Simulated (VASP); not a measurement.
**PbS: relaxation of cell and atoms with PBEsol+D4**

Crystal: PbS.

```
Pb S
1.0
     0.00000    2.96575    2.96575
     2.96575    0.00000    2.96575
     2.96575    2.96575    0.00000
Pb S
1 1
Direct
  0.00000 0.00000 0.00000
  0.50000 0.50000 0.50000
```

```
Program                : VASP 6.6.1
Task                   : relaxation of cell and atoms
Functional             : PBEsol
Dispersion             : D4
Potentials or basis    : VASP PAW PBE potentials, release 64 (Pb_d, S)
Cutoff                 : 600 eV
k mesh                 : 8 × 8 × 8
Occupations            : gaussian, width 0.01 eV
Spin                   : collinear spin
Starting moments       : [0.5, 0.0] μB
Dipole correction      : no
Further INCAR settings : ALGO = Normal; EDIFF = 1e-06; IBRION = 2; EDIFFG = -0.01; NSW = 60; ISIF = 3
```

```
Relaxed volume                                        : 25.17 Å³/atom
Relaxed cell                                          : a = 4.145 Å, b = 4.145 Å, c = 4.145 Å, α = 60.00°, β = 60.00°, γ = 60.00°
Space group after relaxing (to 0.1 Å)                 : Fm-3m (No. 225)
Energy gained by relaxing                             : 6.1 meV/atom
Ionic steps                                           : 3
Pressure after relaxing                               : 0.0 GPa
Band gap on the k mesh                                : 0.12 eV
Net moment                                            : 0.00 μB per cell
Valence electrons inside the program's atomic spheres : Pb 11.86; S 3.67
Dispersion energy per atom                            : -0.226 eV
```

Step by step:
```csv
step,energy change (eV),largest force (eV/Å),pressure (GPa),volume (Å³)
1,0.0000,0.0000,-2.08,52.17
2,-0.0103,0.0000,0.90,49.66
3,-0.0122,0.0000,0.00,50.35
```

Final structure:
```
Pb S
1.0
     0.00000    2.93074    2.93074
     2.93074    0.00000    2.93074
     2.93074    2.93074    0.00000
Pb S
1 1
Direct
  0.00000 0.00000 0.00000
  0.50000 0.50000 0.50000
```

Levels at points of the mesh, in eV from the valence-band top:
Spin up:
```tsv
k point	band 8	band 9	band 10	band 11	band 12	band 13
(0.00, 0.00, 0.00)	-2.40	-2.40	-2.40	5.22	5.22	5.22
(0.50, 0.00, 0.00)	-1.97	-1.97	0.00	0.12	1.77	1.77
(0.50, 0.50, 0.00)	-5.61	-3.75	-3.75	3.52	5.60	5.73
```
Spin down:
```csv
k point,band 8,band 9,band 10,band 11,band 12,band 13
"(0.00, 0.00, 0.00)",-2.40,-2.40,-2.40,5.22,5.22,5.22
"(0.50, 0.00, 0.00)",-1.97,-1.97,0.00,0.12,1.77,1.77
"(0.50, 0.50, 0.00)",-5.61,-3.75,-3.75,3.52,5.60,5.73
```

Run time: 53 s on 1 thread of Intel(R) Xeon(R) 6975P-C (Granite Rapids) (shared host), peak memory 0.26 GiB.

Caveat: the PAW data sets were made with another functional, which shifts forces and pressure a little; spin-orbit coupling is left out, which moves the levels of the heavy elements. A k mesh can miss the band edges.
